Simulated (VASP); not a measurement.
# TiB (Fm-3m) in VASP: notebook, part 2 of 2

VASP 6.6.1.

## Step 3: Single point, PBE

INCAR reads:

```
PREC = Accurate ; ENCUT = 500
EDIFF = 1E-6 ; ISMEAR = 0
SIGMA = 0.1 ; LREAL = F
LASPH = T ; NELM = 120
ALGO = Normal ; ISIF = 2
LWAVE = F ; LCHARG = F
GGA = PE ; NBANDS = 14
GGA_COMPAT = F
```

KPOINTS reads:

```
regular mesh
0
Gamma
  6 6 6
```

POSCAR reads:

```
TiB
1.0
    0.0000000000      2.2647039368      2.2647039368
    2.2647039368      0.0000000000      2.2647039368
    2.2647039368      2.2647039368      0.0000000000
Ti B
1 1
Direct
    0.0000000000      0.0000000000      0.0000000000
    0.5000000000      0.5000000000      0.5000000000
```

Potentials or basis: VASP PAW PBE potentials, release 64 (Ti_sv, B).

Command:

```sh
$ cat potpaw_PBE.64/Ti_sv/POTCAR potpaw_PBE.64/B/POTCAR > POTCAR
$ mpirun -np 1 vasp_std > vasp.out
```

OUTCAR:

```text
PREC = Accurate
   ENCUT = 500
   EDIFF = 1E-6
   ISMEAR = 0
   LREAL = F
   LASPH = T
   NELM = 120
   ISIF = 2
   GGA = PE

 ion  position               nearest neighbor table
   1  0.000  0.000  0.000-   2 2.26   2 2.26   2 2.26   2 2.26   2 2.26   2 2.26
   2  0.500  0.500  0.500-   1 2.26   1 2.26   1 2.26   1 2.26   1 2.26   1 2.26

  LATTYP: Found a face centered cubic cell.
 ALAT       =     4.5294078736

  Lattice vectors:

 A1 = (   0.0000000000,   2.2647039368,   2.2647039368)
 A2 = (   2.2647039368,   0.0000000000,   2.2647039368)
 A3 = (   2.2647039368,   2.2647039368,   0.0000000000)

Analysis of symmetry for initial positions (statically):
=====================================================================
 Subroutine PRICEL returns:
 Original cell was already a primitive cell.

 Routine SETGRP: Setting up the symmetry group for a
 face centered cubic supercell.

 Subroutine GETGRP returns: Found 48 space group operations
 (whereof 48 operations were pure point group operations)
 out of a pool of 48 trial point group operations.

The static configuration has the point symmetry O_h .

Analysis of symmetry for dynamics (positions and initial velocities):
=====================================================================
 Subroutine PRICEL returns:
 Original cell was already a primitive cell.

 Routine SETGRP: Setting up the symmetry group for a
 face centered cubic supercell.

 Subroutine GETGRP returns: Found 48 space group operations
 (whereof 48 operations were pure point group operations)
 out of a pool of 48 trial point group operations.

The dynamic configuration has the point symmetry O_h .

 Subroutine INISYM returns: Found 48 space group operations
 (whereof 48 operations are pure point group operations),
 and found     1 'primitive' translations

[... 112 lines left out ...]
   AEXX    =    0.0000 exact exchange contribution
   IVDW    =     0    specifies the selected vdW correction
   LEPSILON=     F    determine dielectric tensor
   LRPA    =     F    only Hartree local field effects (RPA)
 non-spin polarized calculation
 Gauss-broadening in eV      SIGMA  =   0.10
  energy-cutoff  :      500.00
  volume of cell :       23.23
 maximum number of plane-waves:       609
   NGX = 11   NGY = 11   NGZ = 11

 number of electron      15.0000003 magnetization

 Free energy of the ion-electron system (eV)
  ---------------------------------------------------
  ext. energy  EPLUGINS =         0.00000000
  ---------------------------------------------------
  free energy    TOTEN  =       -15.19393762 eV

  energy without entropy =      -15.18414994  energy(sigma->0) =      -15.18904378

 E-fermi :   7.0277     XC(G=0): -11.9333

 val. band max:        7.0106875446   @ k =  -0.1667   0.1667   0.0000
 cond. band min:       7.4765495033   @ k =   0.1667   0.0000   0.0000
 fundamental gap:      0.4658619587
 Fermi energy:         7.0277048362

 k-point     1 :       0.0000    0.0000    0.0000
  band No.  band energies     occupation
      1     -48.6392      2.00000
      2     -24.7546      2.00000
      3     -24.7546      2.00000
      4     -24.7546      2.00000
      5      -1.7891      2.00000
      6       8.6190      0.00000
      7       8.6190      0.00000
      8       8.6190      0.00000
      9       9.4539      0.00000
     10       9.4539      0.00000
     11      11.6648      0.00000
     12      11.6648      0.00000
     13      11.6648      0.00000
     14      20.9074      0.00000
[... 241 lines left out ...]
      1     -48.5849      2.00000
      2     -24.9925      2.00000
      3     -24.9070      2.00000
      4     -24.8648      2.00000
      5       1.8399      2.00000
      6       5.3511      2.00000
      7       5.8795      2.00000
      8       6.8858      1.95521
      9      10.4279      0.00000
     10      11.0923      0.00000
     11      11.1776      0.00000
     12      12.2569      0.00000
     13      13.5504      0.00000
     14      21.0628      0.00000

------------------------ aborting loop because EDIFF is reached ----------------------------------------

  FORCE on cell =-STRESS in cart. coord.  units (eV):
  Direction    XX          YY          ZZ          XY          YZ          ZX
  --------------------------------------------------------------------------------------
  -------------------------------------------------------------------------------------
  Total        0.0479201      0.0479201      0.0479201      0.0000000      0.0000000     -0.0000000
  in kB        3.3049430      3.3049430      3.3049430      0.0000000      0.0000000     -0.0000000
  external PRESSURE =       3.3049430 kB  Pullay stress =       0.0000000 kB

 VOLUME and BASIS-vectors are now :
 -----------------------------------------------------------------------------
  energy-cutoff  :      500.00
  volume of cell :       23.23
      direct lattice vectors                 reciprocal lattice vectors
     0.000000000  2.264703937  2.264703937    -0.220779410  0.220779410  0.220779410
     2.264703937  0.000000000  2.264703937     0.220779410 -0.220779410  0.220779410
     2.264703937  2.264703937  0.000000000     0.220779410  0.220779410 -0.220779410

 POSITION                                       TOTAL-FORCE (eV/Angst)
 -----------------------------------------------------------------------------------
      0.00000      0.00000      0.00000         0.000000      0.000000     -0.000000
      2.26470      2.26470      2.26470        -0.000000      0.000000      0.000000
 -----------------------------------------------------------------------------------
    total drift:                                0.000000     -0.000000     -0.000000

  FREE ENERGIE OF THE ION-ELECTRON SYSTEM (eV)
  ---------------------------------------------------
  free  energy   TOTEN  =       -15.1939376232 eV

  energy  without entropy=      -15.1841499392  energy(sigma->0) =      -15.18904378
```

OSZICAR:

```text
N       E                     dE             d eps       ncg     rms          rms(c)
DAV:   1     0.992709171374E+02    0.99271E+02   -0.73112E+03   448   0.115E+03
DAV:   2    -0.130901293258E+02   -0.11236E+03   -0.10789E+03   484   0.308E+02
DAV:   3    -0.186974495052E+02   -0.56073E+01   -0.55508E+01   628   0.694E+01
DAV:   4    -0.188354955800E+02   -0.13805E+00   -0.13789E+00   550   0.972E+00
DAV:   5    -0.188385622126E+02   -0.30666E-02   -0.30666E-02   600   0.124E+00    0.147E+01
DAV:   6    -0.152506892384E+02    0.35879E+01   -0.72363E+00   576   0.439E+01    0.348E+00
DAV:   7    -0.151887272453E+02    0.61962E-01   -0.76223E-01   478   0.117E+01    0.262E+00
DAV:   8    -0.151923209819E+02   -0.35937E-02   -0.42248E-02   598   0.270E+00    0.737E-01
DAV:   9    -0.151940877344E+02   -0.17668E-02   -0.14345E-02   514   0.150E+00    0.227E-01
DAV:  10    -0.151941852034E+02   -0.97469E-04   -0.84094E-04   534   0.241E-01    0.230E-01
DAV:  11    -0.151940294715E+02    0.15573E-03   -0.17135E-04   496   0.178E-01    0.125E-01
DAV:  12    -0.151939399904E+02    0.89481E-04   -0.16591E-04   496   0.160E-01    0.230E-02
DAV:  13    -0.151939378511E+02    0.21393E-05   -0.87710E-06   508   0.411E-02    0.996E-03
DAV:  14    -0.151939376232E+02    0.22785E-06   -0.83686E-07   330   0.118E-02
   1 F= -.15193938E+02 E0= -.15189044E+02  d E =-.978768E-02
```

stdout:

```text
POSCAR found type information on POSCAR TiB
 POSCAR found :  2 types and       2 ions
 scaLAPACK will be used
 LDA part: xc-table for (Slater+PW92), standard interpolation
 POSCAR, INCAR and KPOINTS ok, starting setup
 FFT: planning ... GRIDC
 FFT: planning ... GRID_SOFT
 FFT: planning ... GRID
 WAVECAR not read
 entering main loop
```

Run time: 5.8 s. Hardware: 1 thread of Intel Xeon 8481C, shared host; peak memory 0.13 GiB.

What came out:

* Free energy: -15.1939 eV
* Pressure: 0.3 GPa
* Band gap on the k mesh: zero (an odd number of electrons rules out a gap without spin polarisation)

Caveat: the k points lie up to 0.40 Å⁻¹ apart, too coarse for converged energies and pressures of a metal; an odd number of electrons without spin polarisation forces a metal; a magnetic or distorted state may lie lower.

## Step 4: Single point, PBE

This run uses another cell than the first one, of 10.65 Å³/atom.

INCAR reads:

```
ALGO     = Normal         # electronic algorithm
EDIFF    = 1E-6           # SCF threshold, eV
ENCUT    = 500            # plane-wave cutoff, eV
GGA      = PE             # functional
GGA_COMPAT= False        
ISIF     = 2              # what is computed and relaxed
ISMEAR   = 0              # smearing method
LASPH    = True           # aspherical terms in the spheres
LCHARG   = False          # write CHGCAR
LREAL    = False          # projectors in reciprocal space
LWAVE    = False          # write WAVECAR
NBANDS   = 14             # bands
NELM     = 120            # most SCF steps
PREC     = Accurate       # precision mode
SIGMA    = 0.1            # smearing width, eV
```

KPOINTS reads:

```
k-points
0
Gamma
  6 6 6
```

POSCAR reads:

```
TiB
1.0
    0.0000000000      2.2004286100      2.2004286100
    2.2004286100      0.0000000000      2.2004286100
    2.2004286100      2.2004286100      0.0000000000
Ti B
1 1
Direct
    0.0000000000      0.0000000000      0.0000000000
    0.5000000000      0.5000000000      0.5000000000
```

Potentials or basis: VASP PAW PBE potentials, release 64 (Ti_sv, B).

Command:

```sh
$ cat potpaw_PBE.64/Ti_sv/POTCAR potpaw_PBE.64/B/POTCAR > POTCAR
$ mpirun -np 1 vasp_std > vasp.out
```

OUTCAR:

```text
EDIFF = 1E-6
   ENCUT = 500
   GGA = PE
   ISIF = 2
   ISMEAR = 0
   LASPH = True
   LREAL = False
   NELM = 120
   PREC = Accurate

 ion  position               nearest neighbor table
   1  0.000  0.000  0.000-   2 2.20   2 2.20   2 2.20   2 2.20   2 2.20   2 2.20
   2  0.500  0.500  0.500-   1 2.20   1 2.20   1 2.20   1 2.20   1 2.20   1 2.20

  LATTYP: Found a face centered cubic cell.
 ALAT       =     4.4008572200

  Lattice vectors:

 A1 = (   0.0000000000,   2.2004286100,   2.2004286100)
[... 448 lines left out ...]
------------------------ aborting loop because EDIFF is reached ----------------------------------------

  FORCE on cell =-STRESS in cart. coord.  units (eV):
  Direction    XX          YY          ZZ          XY          YZ          ZX
  --------------------------------------------------------------------------------------
  -------------------------------------------------------------------------------------
  Total        2.4150431      2.4150431      2.4150431      0.0000000     -0.0000000      0.0000000
  in kB      181.5865282    181.5865282    181.5865282      0.0000000     -0.0000000      0.0000000
  external PRESSURE =     181.5865282 kB  Pullay stress =       0.0000000 kB

 VOLUME and BASIS-vectors are now :
 -----------------------------------------------------------------------------
  energy-cutoff  :      500.00
  volume of cell :       21.31
      direct lattice vectors                 reciprocal lattice vectors
     0.000000000  2.200428610  2.200428610    -0.227228458  0.227228458  0.227228458
     2.200428610  0.000000000  2.200428610     0.227228458 -0.227228458  0.227228458
     2.200428610  2.200428610  0.000000000     0.227228458  0.227228458 -0.227228458

 POSITION                                       TOTAL-FORCE (eV/Angst)
 -----------------------------------------------------------------------------------
      0.00000      0.00000      0.00000         0.000000     -0.000000     -0.000000
      2.20043      2.20043      2.20043        -0.000000      0.000000      0.000000
 -----------------------------------------------------------------------------------
    total drift:                                0.000000     -0.000000     -0.000000

  FREE ENERGIE OF THE ION-ELECTRON SYSTEM (eV)
  ---------------------------------------------------
  free  energy   TOTEN  =       -15.0893164467 eV

  energy  without entropy=      -15.0789369661  energy(sigma->0) =      -15.08412671
```

OSZICAR:

```text
N       E                     dE             d eps       ncg     rms          rms(c)
DAV:   1     0.105650035303E+03    0.10565E+03   -0.71474E+03   448   0.118E+03
DAV:   2    -0.121681616548E+02   -0.11782E+03   -0.11197E+03   460   0.321E+02
DAV:   3    -0.183778475592E+02   -0.62097E+01   -0.61007E+01   618   0.714E+01
DAV:   4    -0.185527202860E+02   -0.17487E+00   -0.17467E+00   538   0.115E+01
DAV:   5    -0.185586036426E+02   -0.58834E-02   -0.58829E-02   612   0.158E+00    0.163E+01
DAV:   6    -0.150840201992E+02    0.34746E+01   -0.67224E+00   580   0.436E+01    0.339E+00
DAV:   7    -0.150749109558E+02    0.91092E-02   -0.62441E-01   484   0.101E+01    0.299E+00
DAV:   8    -0.150878012587E+02   -0.12890E-01   -0.51954E-02   644   0.234E+00    0.560E-01
DAV:   9    -0.150895373780E+02   -0.17361E-02   -0.87835E-03   502   0.126E+00    0.266E-01
DAV:  10    -0.150893595656E+02    0.17781E-03   -0.70130E-04   534   0.226E-01    0.761E-02
DAV:  11    -0.150893167682E+02    0.42797E-04   -0.56823E-05   546   0.125E-01    0.694E-03
DAV:  12    -0.150893164467E+02    0.32152E-06   -0.44168E-06   582   0.205E-02
   1 F= -.15089316E+02 E0= -.15084127E+02  d E =-.103795E-01
```

stdout:

```text
POSCAR found type information on POSCAR TiB
 POSCAR found :  2 types and       2 ions
 scaLAPACK will be used
 LDA part: xc-table for (Slater+PW92), standard interpolation
 POSCAR, INCAR and KPOINTS ok, starting setup
 FFT: planning ... GRIDC
 FFT: planning ... GRID_SOFT
 FFT: planning ... GRID
 WAVECAR not read
 entering main loop
```

It took 5.4 s on 1 thread of Intel Xeon 8481C, shared host; peak memory 0.14 GiB.

Results:

- Free energy: -15.0893 eV
- Pressure: 18.2 GPa
- Band gap on the k mesh: zero (an odd number of electrons rules out a gap without spin polarisation)

Caveat: the k points lie up to 0.41 Å⁻¹ apart, too coarse for converged energies and pressures of a metal; an odd number of electrons without spin polarisation forces a metal; a magnetic or distorted state may lie lower.

## Step 5: Relaxation of cell and atoms, PBE

INCAR reads:

```
PREC = Accurate
ENCUT = 500
EDIFF = 1E-7
ISMEAR = 0
SIGMA = 0.1
LREAL = F
LASPH = T
NELM = 120
ALGO = Normal
ISIF = 3
LWAVE = F
LCHARG = F
GGA = PE
IBRION = 2
NSW = 100
EDIFFG = -0.01
GGA_COMPAT = F
NELMIN = 4
```

KPOINTS reads:

```
regular mesh
0
Gamma
  22 22 22
```

POSCAR reads:

```
TiB
1.0
    0.0000000000      2.2647039368      2.2647039368
    2.2647039368      0.0000000000      2.2647039368
    2.2647039368      2.2647039368      0.0000000000
Ti B
1 1
Direct
    0.0000000000      0.0000000000      0.0000000000
    0.5000000000      0.5000000000      0.5000000000
```

Command:

```sh
$ cat potpaw_PBE.64/Ti_sv/POTCAR potpaw_PBE.64/B/POTCAR > POTCAR
$ mpirun -np 1 vasp_std > vasp.out
```

Run time: 95 s. Hardware: 1 thread of Intel Xeon (Emerald Rapids), shared host; peak memory 0.22 GiB.

It converged, with:

| Quantity | Value |
| --- | --- |
| Free energy | -15.1816 eV |
| Relaxed volume | 11.63 Å³/atom |
| Relaxed cell | a = 3.204 Å, b = 3.204 Å, c = 3.204 Å, α = 60.00°, β = 60.00°, γ = 60.00° |
| Space group after relaxing (to 0.1 Å) | Fm-3m (No. 225) |
| Energy gained by relaxing | 0.0 meV/atom |
| Ionic steps | 3 |
| Pressure after relaxing | 0.0 GPa |
| Band gap on the k mesh | zero (an odd number of electrons rules out a gap without spin polarisation) |

Final structure:
```xyz
2
Lattice="0.0000 2.2655 2.2655 2.2655 0.0000 2.2655 2.2655 2.2655 0.0000" Properties=species:S:1:pos:R:3 pbc="T T T"
Ti    0.0000    0.0000    0.0000
B     2.2655    2.2655    2.2655
```

Levels at points of the mesh, in eV from the Fermi level:
| k point | band 6 | band 7 | band 8 | band 9 | band 10 | band 11 |
| --- | --- | --- | --- | --- | --- | --- |
| (0.00, 0.00, 0.00) | 1.44 | 1.44 | 1.44 | 2.27 | 2.27 | 4.46 |
| (0.50, 0.00, 0.00) | -4.19 | -1.03 | -1.03 | 3.42 | 3.42 | 4.74 |
| (0.50, 0.50, 0.00) | -1.93 | -0.62 | 2.12 | 2.12 | 3.14 | 3.91 |

Caveat: an odd number of electrons without spin polarisation forces a metal; a magnetic or distorted state may lie lower.

## Step 6: Summary

| task | cell | k mesh | gap on the mesh (eV) | pressure (GPa) |
| --- | --- | --- | --- | --- |
| single point | a = 3.204 Å, angles 60.0°, 2 atoms | 22 × 22 × 22 | none | 0.0 |
| single point | a = 3.203 Å, angles 60.0°, 2 atoms | 6 × 6 × 6 | none | 0.3 |
| single point | a = 3.112 Å, angles 60.0°, 2 atoms | 6 × 6 × 6 | none | 18.2 |
| relaxation of cell and atoms | relaxed from a = 3.203 Å, angles 60.0°, 2 atoms | 22 × 22 × 22 | none | 0.0 |

Alike in all rows: level PBE; potentials or basis VASP PAW PBE potentials, release 64 (Ti_sv, B); no spin polarisation; cutoff (eV) 500; smearing gaussian 0.1 eV.

Caveats: some runs use coarse meshes; an odd number of electrons without spin polarisation forces a metal; a magnetic or distorted state may lie lower.

Total energies depend on the potentials used, so only differences within one code and one set of settings carry meaning.

The gap in the log of VASP goes by the Fermi energy; the results here count the filled bands.